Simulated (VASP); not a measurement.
# NiGe (F-43m) in VASP: notebook

Aim: see how the results for NiGe move with the level of theory and the settings. Levels: PBEsol, r2SCAN. Tasks: single point.

Everything below comes from runs of VASP 6.6.1. Logs are shortened: lines on timing, memory, paths and dates and some standing lists are left out, and cuts for length are marked.

**1. The cell of the first run**

Symmetry: F-43m, No. 216, cubic system. Conventional cell: a = 5.076 Å, b = 5.076 Å, c = 5.076 Å, α = 90.00°, β = 90.00°, γ = 90.00°. Ni (site symmetry -43m) has 4 Ge at 2.20 Å within 2.9 Å. Within 2.9 Å of Ge (site symmetry -43m) lie 4 Ni at 2.20 Å.

**2. Single point, PBEsol, collinear spin, ferromagnetic start**

Contents of INCAR:

```
PREC = Accurate
ENCUT = 600
EDIFF = 1E-6
ISMEAR = 0
SIGMA = 0.1
LREAL = F
LASPH = T
NELM = 200
ALGO = Normal
ISIF = 2
LWAVE = F
LCHARG = F
ISPIN = 2
MAGMOM = 1 0
LORBIT = 11
LMAXMIX = 4
GGA = PS
NBANDS = 23
GGA_COMPAT = F
```

Contents of KPOINTS:

```
regular mesh
0
Gamma
  6 6 6
```

Contents of POSCAR:

```
NiGe
1.0
    0.0000000000      2.5377763786      2.5377763786
    2.5377763786      0.0000000000      2.5377763786
    2.5377763786      2.5377763786      0.0000000000
Ni Ge
1 1
Direct
    0.0000000000      0.0000000000      0.0000000000
    0.2500000000      0.2500000000      0.2500000000
```

Potentials or basis: VASP PAW PBE potentials, release 64 (Ni, Ge_d).

Command:

```
$ cat potpaw_PBE.64/Ni/POTCAR potpaw_PBE.64/Ge_d/POTCAR > POTCAR
$ mpirun -np 1 vasp_std > vasp.out
```

OUTCAR:

```text
PREC = Accurate
   ENCUT = 600
   EDIFF = 1E-6
   ISMEAR = 0
   LREAL = F
   LASPH = T
   NELM = 200
   ISIF = 2
   ISPIN = 2
   LORBIT = 11
   GGA = PS

 ion  position               nearest neighbor table
   1  0.000  0.000  0.000-   2 2.20   2 2.20   2 2.20   2 2.20
   2  0.250  0.250  0.250-   1 2.20   1 2.20   1 2.20   1 2.20

  LATTYP: Found a face centered cubic cell.
 ALAT       =     5.0755527572

  Lattice vectors:

 A1 = (   0.0000000000,   2.5377763786,   2.5377763786)
 A2 = (   2.5377763786,   0.0000000000,   2.5377763786)
 A3 = (   2.5377763786,   2.5377763786,   0.0000000000)

Analysis of symmetry for initial positions (statically):
=====================================================================
 Subroutine PRICEL returns:
 Original cell was already a primitive cell.

 Routine SETGRP: Setting up the symmetry group for a
 face centered cubic supercell.

 Subroutine GETGRP returns: Found 24 space group operations
 (whereof 24 operations were pure point group operations)
 out of a pool of 48 trial point group operations.

The static configuration has the point symmetry T_d .

Analysis of symmetry for dynamics (positions and initial velocities):
=====================================================================
 Subroutine PRICEL returns:
 Original cell was already a primitive cell.

 Routine SETGRP: Setting up the symmetry group for a
 face centered cubic supercell.

 Subroutine GETGRP returns: Found 24 space group operations
 (whereof 24 operations were pure point group operations)
 out of a pool of 48 trial point group operations.

The dynamic configuration has the point symmetry T_d .

Analysis of structural, dynamic, and magnetic symmetry:
=====================================================================
 Subroutine PRICEL returns:
 Original cell was already a primitive cell.

 Routine SETGRP: Setting up the symmetry group for a
 face centered cubic supercell.

 Subroutine GETGRP returns: Found 24 space group operations
 (whereof 24 operations were pure point group operations)
 out of a pool of 48 trial point group operations.

The overall configuration has the point symmetry T_d .

 Subroutine INISYM returns: Found 24 space group operations
 (whereof 24 operations are pure point group operations),
 and found     1 'primitive' translations

----------------------------------------------------------------------------------------

                                     Primitive cell

  volume of cell :      32.6881

  direct lattice vectors                    reciprocal lattice vectors
     0.000000000  2.537776379  2.537776379    -0.197022876  0.197022876  0.197022876
     2.537776379  0.000000000  2.537776379     0.197022876 -0.197022876  0.197022876
     2.537776379  2.537776379  0.000000000     0.197022876  0.197022876 -0.197022876

  length of vectors
     3.588957773  3.588957773  3.588957773     0.341253631  0.341253631  0.341253631

  position of ions in fractional coordinates (direct lattice)
     0.000000000  0.000000000  0.000000000
     0.250000000  0.250000000  0.250000000

  ion indices of the primitive-cell ions
   primitive index   ion index
                 1           1
                 2           2

----------------------------------------------------------------------------------------

 KPOINTS: regular mesh

Automatic generation of k-mesh.
 Grid dimensions read from file:
 generate k-points for:    6    6    6

 Generating k-lattice:

  Cartesian coordinates                     Fractional coordinates (reciprocal lattice)
    -0.032837146  0.032837146  0.032837146     0.166666667  0.000000000  0.000000000
     0.032837146 -0.032837146  0.032837146     0.000000000  0.166666667  0.000000000
     0.032837146  0.032837146 -0.032837146     0.000000000  0.000000000  0.166666667

  Length of vectors
     0.056875605  0.056875605  0.056875605

  Shift w.r.t. Gamma in fractional coordinates (k-lattice)
     0.000000000  0.000000000  0.000000000

 Subroutine IBZKPT returns following result:
 ===========================================

 Found     16 irreducible k-points:

 Following reciprocal coordinates:
            Coordinates               Weight
  0.000000  0.000000  0.000000      1.000000
  0.166667  0.000000  0.000000      8.000000
  0.333333  0.000000  0.000000      8.000000
  0.500000  0.000000  0.000000      4.000000
  0.166667  0.166667  0.000000      6.000000
  0.333333  0.166667  0.000000     24.000000
[... 8 lines left out ...]
 -0.333333  0.333333  0.166667     24.000000
 -0.333333  0.500000  0.166667     12.000000
   k-points           NKPTS =     16   k-points in BZ     NKDIM =     16   number of bands    NBANDS=     23
   number of dos      NEDOS =    301   number of ions     NIONS =      2
   total plane-waves  NPLWV =  27000
   dimension x,y,z NGX =    30 NGY =   30 NGZ =   30
   dimension x,y,z NGXF=    60 NGYF=   60 NGZF=   60
   ions per type =               1   1
   NGX,Y,Z   is equivalent  to a cutoff of  13.90, 13.90, 13.90 a.u.
   NGXF,Y,Z  is equivalent  to a cutoff of  27.79, 27.79, 27.79 a.u.
 SYSTEM =  unknown system
   PREC   = accura    normal or accurate (medium, high low for compatibility)
   ISTART =      0    job   : 0-new  1-cont  2-samecut
   ICHARG =      2    charge: 1-file 2-atom 10-const
   ISPIN  =      2    spin polarized calculation?
   LNONCOLLINEAR =      F non collinear calculations
   LSORBIT =      F    spin-orbit coupling
   LASPH  =      T    aspherical Exc in radial PAW
   ENCUT  =  600.0 eV  44.10 Ry    6.64 a.u.   7.17  7.17  7.17*2*pi/ulx,y,z
   NELM   =    200;   NELMIN=  2; NELMDL= -5     # of ELM steps
   EDIFF  = 0.1E-05   stopping-criterion for ELM
   LREAL  =      F    real-space projection
   EDIFFG = 0.1E-04   stopping-criterion for IOM
   NSW    =      0    number of steps for IOM
   IBRION =     -1    ionic relax: 0-MD 1-quasi-New 2-CG
   NFREE  =      0    steps in history (QN), initial steepest desc. (CG)
   ISIF   =      2    stress and relaxation
   ISYM   =      2    0-nonsym 1-usesym 2-fastsym
   POTIM  = 0.5000    time-step for ionic-motion
   TEBEG  =    0.0;   TEEND  =   0.0 temperature during run
   PSTRESS=    0.0 pullay stress
   NELECT =      24.0000    total number of electrons
   NUPDOWN=      -1.0000    fix difference up-down
   EMIN   =  10.00;   EMAX   =-10.00  energy-range for DOS
   EFERMI =   0.00;   METHOD = LEGACY
   ISMEAR =     0;   SIGMA  =   0.10  broadening in eV -4-tet -1-fermi 0-gaus
   EFERMI_NEDOS =   21; number of points for ismear=-14 and -15
   IALGO  =     38    algorithm
   IMIX   =      4    mixing-type and parameters
     AMIX     =   0.40;   BMIX     =  1.00
     AMIX_MAG =   1.60;   BMIX_MAG =  1.00
  volume/ion in A,a.u.               =      16.34       110.30
  Fermi-wavevector in a.u.,A,eV,Ry     =   1.476891  2.790920 29.677139  2.181208
  Thomas-Fermi vector in A             =   2.591363
   LORBIT       =     11    0 simple, 1 ext, 2 COOP (PROOUT), +10 PAW based schemes
   GGA     = PS    functional components
   LHFCALC =     F    Hartree Fock is set to
   AEXX    =    0.0000 exact exchange contribution
   IVDW    =     0    specifies the selected vdW correction
   LEPSILON=     F    determine dielectric tensor
   LRPA    =     F    only Hartree local field effects (RPA)
 spin polarized calculation
 Gauss-broadening in eV      SIGMA  =   0.10
  energy-cutoff  :      600.00
  volume of cell :       32.69
 maximum number of plane-waves:      1113
 NGX is ok and might be reduce to    30

 number of electron      24.0000013 magnetization      -0.0008230

 number of electron      24.0000013 magnetization       0.0007056

 Free energy of the ion-electron system (eV)
  ---------------------------------------------------
  ext. energy  EPLUGINS =         0.00000000
  ---------------------------------------------------
  free energy    TOTEN  =       -10.30775607 eV

  energy without entropy =      -10.29718584  energy(sigma->0) =      -10.30247095

 E-fermi :   6.1495     XC(G=0): -11.3969

 val. band max:        6.0453172867   @ k =  -0.3333   0.3333   0.1667
 cond. band min:       6.1739339291   @ k =   0.5000   0.3333   0.0000
 fundamental gap:      0.1286166424
 Fermi energy:         6.1494909175

 spin component 1

 k-point     1 :       0.0000    0.0000    0.0000
  band No.  band energies     occupation
      1     -18.0513      1.00000
      2     -18.0513      1.00000
      3     -18.0513      1.00000
      4     -18.0116      1.00000
      5     -18.0116      1.00000
      6      -5.2420      1.00000
[... 15 lines left out ...]
     22      21.0721      0.00000
     23      21.6577      0.00000
[... 366 lines left out ...]
  band No.  band energies     occupation
      1     -18.0576      1.00000
      2     -18.0419      1.00000
      3     -18.0345      1.00000
      4     -18.0162      1.00000
      5     -18.0015      1.00000
      6      -1.8595      1.00000
[... 15 lines left out ...]
     22      26.5814      0.00000
     23      28.3806      0.00000
 Fermi energy:         6.1494909175

 spin component 2

 k-point     1 :       0.0000    0.0000    0.0000
  band No.  band energies     occupation
      1     -18.0513      1.00000
      2     -18.0513      1.00000
      3     -18.0513      1.00000
      4     -18.0116      1.00000
      5     -18.0116      1.00000
      6      -5.2417      1.00000
[... 15 lines left out ...]
     22      21.0726      0.00000
     23      21.6581      0.00000
[... 367 lines left out ...]
      1     -18.0576      1.00000
      2     -18.0418      1.00000
      3     -18.0345      1.00000
      4     -18.0162      1.00000
      5     -18.0015      1.00000
      6      -1.8592      1.00000
[... 15 lines left out ...]
     22      26.5818      0.00000
     23      28.3811      0.00000

------------------------ aborting loop because EDIFF is reached ----------------------------------------

  FORCE on cell =-STRESS in cart. coord.  units (eV):
  Direction    XX          YY          ZZ          XY          YZ          ZX
  --------------------------------------------------------------------------------------
  -------------------------------------------------------------------------------------
  Total        2.4952073      2.4952073      2.4952073      0.0000000     -0.0000000     -0.0000000
  in kB      122.3001987    122.3001987    122.3001987      0.0000000     -0.0000000     -0.0000000
  external PRESSURE =     122.3001987 kB  Pullay stress =       0.0000000 kB

 VOLUME and BASIS-vectors are now :
 -----------------------------------------------------------------------------
  energy-cutoff  :      600.00
  volume of cell :       32.69
      direct lattice vectors                 reciprocal lattice vectors
     0.000000000  2.537776379  2.537776379    -0.197022876  0.197022876  0.197022876
     2.537776379  0.000000000  2.537776379     0.197022876 -0.197022876  0.197022876
     2.537776379  2.537776379  0.000000000     0.197022876  0.197022876 -0.197022876

 POSITION                                       TOTAL-FORCE (eV/Angst)
 -----------------------------------------------------------------------------------
      0.00000      0.00000      0.00000         0.000000      0.000000      0.000000
      1.26889      1.26889      1.26889        -0.000000     -0.000000     -0.000000
 -----------------------------------------------------------------------------------
    total drift:                               -0.000002     -0.000002     -0.000002

  FREE ENERGIE OF THE ION-ELECTRON SYSTEM (eV)
  ---------------------------------------------------
  free  energy   TOTEN  =       -10.3077560665 eV

  energy  without entropy=      -10.2971858361  energy(sigma->0) =      -10.30247095

 total charge

# of ion       s       p       d       tot
------------------------------------------
    1        0.617   0.456   8.510   9.583
    2        1.205   1.234  10.093  12.532
--------------------------------------------------
tot          1.822   1.690  18.604  22.115

 magnetization (x)

# of ion       s       p       d       tot
------------------------------------------
    1        0.000   0.000   0.000   0.000
    2        0.000   0.000   0.000   0.000
--------------------------------------------------
tot          0.000   0.000   0.000   0.000
```

Run time: 60 s. Hardware: 1 thread of Intel Xeon (Emerald Rapids), shared host; peak memory 0.2 GiB.

Results:

```
Free energy                                           : -10.3078 eV
Pressure                                              : 12.2 GPa
Band gap on the k mesh                                : zero (filled and empty bands overlap)
Net moment                                            : 0.00 μB per cell
Valence electrons inside the program's atomic spheres : Ni 9.58; Ge 12.53
```

Caveat: the cell stands under pressure; the moments typed at the start vanished in this run; the PAW data sets were made with another functional, which shifts forces and pressure a little.

**3. Single point, r2SCAN**

This run uses another cell than the first one, of 18.01 Å³/atom.

Contents of POSCAR:

```
NiGe
1.0
    0.0000000000      2.6210653999      2.6210653999
    2.6210653999      0.0000000000      2.6210653999
    2.6210653999      2.6210653999      0.0000000000
Ni Ge
1 1
Direct
    0.0000000000      0.0000000000      0.0000000000
    0.2500000000      0.2500000000      0.2500000000
```

Contents of INCAR.step1:

```
PREC = Accurate
ENCUT = 660
ISMEAR = 0
SIGMA = 0.1
LREAL = F
LASPH = T
NELM = 120
NBANDS = 19
GGA = PE
ALGO = Normal
EDIFF = 1E-5
LWAVE = T
LCHARG = F
GGA_COMPAT = F
```

Contents of INCAR.step2:

```
PREC = Accurate
ENCUT = 660
EDIFF = 1E-6
ISMEAR = 0
SIGMA = 0.1
LREAL = F
LASPH = T
NELM = 120
ALGO = Normal
ISIF = 2
LWAVE = F
LCHARG = T
METAGGA = R2SCAN
LMIXTAU = T
LELF = T
LVHAR = T
NBANDS = 19
ISTART = 1
GGA_COMPAT = F
```

Contents of KPOINTS:

```
regular mesh
0
Gamma
  14 14 14
```

Potentials or basis: VASP PAW PBE potentials, release 64 (Ni, Ge_d).

Command:

```
$ cat potpaw_PBE.64/Ni/POTCAR potpaw_PBE.64/Ge_d/POTCAR > POTCAR
$ cp INCAR.step1 INCAR
$ mpirun -np 1 vasp_std > vasp.out
$ cp INCAR.step2 INCAR
$ mpirun -np 1 vasp_std > vasp.out
```

OUTCAR:

```text
PREC = Accurate
   ENCUT = 660
   EDIFF = 1E-6
   ISMEAR = 0
   LREAL = F
   LASPH = T
   NELM = 120
   ISIF = 2
   METAGGA = R2SCAN
   ISTART = 1

 ion  position               nearest neighbor table
   1  0.000  0.000  0.000-   2 2.27   2 2.27   2 2.27   2 2.27
   2  0.250  0.250  0.250-   1 2.27   1 2.27   1 2.27   1 2.27

  LATTYP: Found a face centered cubic cell.
 ALAT       =     5.2421307998

  Lattice vectors:

[... 711 lines left out ...]
     19      18.9518      0.00000

 [... further k-points ...]

------------------------ aborting loop because EDIFF is reached ----------------------------------------

  FORCE on cell =-STRESS in cart. coord.  units (eV):
  Direction    XX          YY          ZZ          XY          YZ          ZX
  --------------------------------------------------------------------------------------
  -------------------------------------------------------------------------------------
  Total        0.2519979      0.2519979      0.2519979      0.0000000     -0.0000000      0.0000000
  in kB       11.2109910     11.2109910     11.2109910      0.0000000     -0.0000000      0.0000000
  external PRESSURE =      11.2109910 kB  Pullay stress =       0.0000000 kB

 VOLUME and BASIS-vectors are now :
 -----------------------------------------------------------------------------
  energy-cutoff  :      660.00
  volume of cell :       36.01
      direct lattice vectors                 reciprocal lattice vectors
     0.000000000  2.621065400  2.621065400    -0.190762123  0.190762123  0.190762123
     2.621065400  0.000000000  2.621065400     0.190762123 -0.190762123  0.190762123
     2.621065400  2.621065400  0.000000000     0.190762123  0.190762123 -0.190762123

 POSITION                                       TOTAL-FORCE (eV/Angst)
 -----------------------------------------------------------------------------------
      0.00000      0.00000      0.00000        -0.000000     -0.000000     -0.000000
      1.31053      1.31053      1.31053         0.000000      0.000000      0.000000
 -----------------------------------------------------------------------------------
    total drift:                                0.000001      0.000001      0.000001

  FREE ENERGIE OF THE ION-ELECTRON SYSTEM (eV)
  ---------------------------------------------------
  free  energy   TOTEN  =       -25.1492320259 eV

  energy  without entropy=      -25.1442106042  energy(sigma->0) =      -25.14672132
```

OSZICAR.step1:

```text
N       E                     dE             d eps       ncg     rms          rms(c)
DAV:   1     0.161840682462E+03    0.16184E+03   -0.13573E+04  4228   0.344E+03
DAV:   2     0.949993311295E+01   -0.15234E+03   -0.14682E+03  3952   0.511E+02
DAV:   3    -0.983485131789E+01   -0.19335E+02   -0.19127E+02  4227   0.131E+02
DAV:   4    -0.103954751560E+02   -0.56062E+00   -0.56013E+00  4550   0.234E+01
DAV:   5    -0.104089785134E+02   -0.13503E-01   -0.13502E-01  4763   0.365E+00    0.108E+01
DAV:   6    -0.134152886524E+02   -0.30063E+01   -0.46104E+01  4487   0.754E+01    0.174E+01
DAV:   7    -0.947000263109E+01    0.39453E+01   -0.90552E+00  4276   0.485E+01    0.191E+00
DAV:   8    -0.943841935376E+01    0.31583E-01   -0.64381E-01  5410   0.840E+00    0.137E+00
DAV:   9    -0.943000963374E+01    0.84097E-02   -0.11929E-01  4647   0.391E+00    0.452E-01
DAV:  10    -0.942779989058E+01    0.22097E-02   -0.13955E-02  4404   0.151E+00    0.957E-02
DAV:  11    -0.942784846141E+01   -0.48571E-04   -0.69518E-04  5193   0.288E-01    0.481E-02
DAV:  12    -0.942784367521E+01    0.47862E-05   -0.73233E-05  4566   0.971E-02
   1 F= -.94278437E+01 E0= -.94253101E+01  d E =-.506723E-02
```

Run time: 5.3 min. Hardware: 1 thread of Intel Xeon (Emerald Rapids), shared host; peak memory 0.26 GiB.

Results:

```yaml
Free_energy: -25.1492 eV
Pressure: 1.1 GPa
Band_gap_on_the_k_mesh: zero (bands 12 and 13 overlap by 6.31 eV)
```

Caveat: the PAW data sets were made with another functional, which shifts forces and pressure a little.

The gap in the log of VASP goes by the Fermi energy; the results here count the filled bands.